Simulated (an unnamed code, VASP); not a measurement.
## TaPb: VASP beside the unnamed code

```xyz
2
Lattice="0.0000 2.7983 2.7983 2.7983 0.0000 2.7983 2.7983 2.7983 0.0000" Properties=species:S:1:pos:R:3 pbc="T T T"
Ta    0.0000    0.0000    0.0000
Pb    1.3991    1.3991    1.3991
```

Change from the starting cell: species swapped into the BeSe type (F-43m, No. 216).

Alike in both runs: task relaxation of cell and atoms; functional PBE; k mesh 6 × 6 × 6; occupations gaussian, width 0.1 eV; no spin polarisation.

```csv
,VASP,unnamed code
version,VASP 6.6.1,unnamed code
potentials or method,"VASP PAW PBE potentials, release 64 (Ta_pv, Pb_d), cutoff 600 eV","scalar-relativistic, plane waves, PAW"
valence electrons in the cell,25,27
```

VASP gave:

- gap on the k mesh at the Fermi level, each at its own relaxed structure (eV): none
- relaxed volume (Å³/atom): 33.25
- relaxed cell length with the largest relative difference (Å): 4.547

Q: Estimate the unnamed code's values.

A: gap on the k mesh at the Fermi level, each at its own relaxed structure (eV): none; relaxed volume (Å³/atom): 33.02; relaxed cell length with the largest relative difference (Å): 4.537.

A gap of «none» marks a metal or a gap that the smearing closes. VASP's potentials hold 25 valence electrons a cell and the unnamed code's 27, so a difference there can come from the potentials and not from the codes.

Spin-orbit coupling is off throughout. Noted on VASP's run: the volume moved by over 15 %.

Run times:

- unnamed code: 12 s of wall time on 1 thread of an Intel Xeon Platinum 8488C (Sapphire Rapids), started by `dft run input.yaml --threads 1 --pin off --max-ram 2560MiB --backend cpu --events-out ev --progress --plain --runs-dir out`.

Each time is that of a single run on a shared host, so it is rough. The unnamed code's time covers its whole relaxation, of 6 steps. The unnamed code was a development build.
